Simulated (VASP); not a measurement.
Wanted: the native input for a VASP 6.6.1 run.

```yaml
Task: density of states
Functional: PBE
Potentials_or_basis: VASP PAW PBE potentials, release 64 (Nd, Ir, In_d)
Cutoff: 520 eV
k_mesh: 4 × 2 × 3, shifted
Occupations: fermi-dirac, width 0.1 eV
Spin: no spin polarisation
Dipole_correction: no
k_mesh_for_the_DOS: 6 × 3 × 5
Occupations_for_the_DOS: gaussian
Further_INCAR_settings: ALGO = Normal; EDIFF = 1e-06
```

The system is NdIn4Ir.

```
Nd Ir In
1.0
     4.65641   -0.02702    0.01635
     2.37873   -8.97421   -0.09963
    -0.02619   -0.09234   -7.05849
Nd Ir In
2 2 8
Direct
  0.37369 0.26286 0.74626
  0.59605 0.73064 0.26789
  0.71050 0.55914 0.76872
  0.29522 0.41642 0.23919
  0.13940 0.63818 0.96849
  0.84398 0.37148 0.45878
  0.80753 0.35549 0.03670
  0.18573 0.64584 0.52127
  0.54449 0.85454 0.75246
  0.41450 0.13545 0.25977
  0.99258 0.00076 0.98337
  0.98240 0.00649 0.48855
```

The input as run:

POSCAR

```
NdIn4Ir
1.0
    4.6564080000     -0.0270210000      0.0163520000
    2.3787250000     -8.9742080000     -0.0996330000
   -0.0261860000     -0.0923400000     -7.0584930000
Nd Ir In
2 2 8
Direct
    0.3736900000      0.2628570000      0.7462590000
    0.5960530000      0.7306410000      0.2678920000
    0.7104990000      0.5591390000      0.7687150000
    0.2952180000      0.4164170000      0.2391920000
    0.1394020000      0.6381830000      0.9684950000
    0.8439850000      0.3714780000      0.4587850000
    0.8075250000      0.3554870000      0.0366970000
    0.1857260000      0.6458380000      0.5212740000
    0.5444880000      0.8545360000      0.7524580000
    0.4144990000      0.1354490000      0.2597670000
    0.9925760000      0.0007620000      0.9833720000
    0.9824050000      0.0064930000      0.4885480000
```

INCAR.step1

```
SYSTEM = NdIn4Ir
ALGO = Normal
EDIFF = 1E-6
ENCUT = 520
GGA = PE
ISIF = 2
ISMEAR = -1
LASPH = .True.
LCHARG = .True.
LMAXMIX = 6
LREAL = .False.
LWAVE = .False.
NBANDS = 87
NELM = 100
PREC = Accurate
SIGMA = 0.1
```

KPOINTS.step1

```
Automatic mesh
0
Gamma
  4 2 3
  0 0.5 0
```

INCAR.step2

```
SYSTEM = NdIn4Ir
ALGO = Normal
EDIFF = 1E-6
ENCUT = 520
GGA = PE
ICHARG = 11
ISIF = 2
ISMEAR = 0
LASPH = .True.
LCHARG = .False.
LMAXMIX = 6
LORBIT = 10
LREAL = .False.
LWAVE = .False.
NEDOS = 1001
NELM = 100
PREC = Accurate
SIGMA = 0.1
```

KPOINTS.step2

```
k-points
0
Gamma
  6 3 5
  0 0 0
```

Potentials or basis: VASP PAW PBE potentials, release 64 (Nd, Ir, In_d).

Launch:

```sh
$ cat potpaw_PBE.64/Nd/POTCAR potpaw_PBE.64/Ir/POTCAR potpaw_PBE.64/In_d/POTCAR > POTCAR
$ cp INCAR.step1 INCAR
$ cp KPOINTS.step1 KPOINTS
$ mpirun -np 1 vasp_std > vasp.out
$ cp INCAR.step2 INCAR
$ cp KPOINTS.step2 KPOINTS
$ mpirun -np 1 vasp_std > vasp.out
```

It gave:

| Item | Value |
| --- | --- |
| Valence electrons inside the program's atomic spheres | Nd 10.87, 10.95; Ir 8.25, 8.31; In 11.48, 11.49, 11.54, 11.47, 11.42, 11.35, 11.36 |

Caveat: spin-orbit coupling is left out, which moves the levels of the heavy elements; without U or exact exchange the f levels are misplaced, which can close gaps and shift moments and volumes.

Wall time 94 min on 1 thread of Intel(R) Xeon(R) Platinum 8259CL CPU @ 2.50GHz (Skylake/Cascade Lake), on a shared host, peak memory 1 GiB.
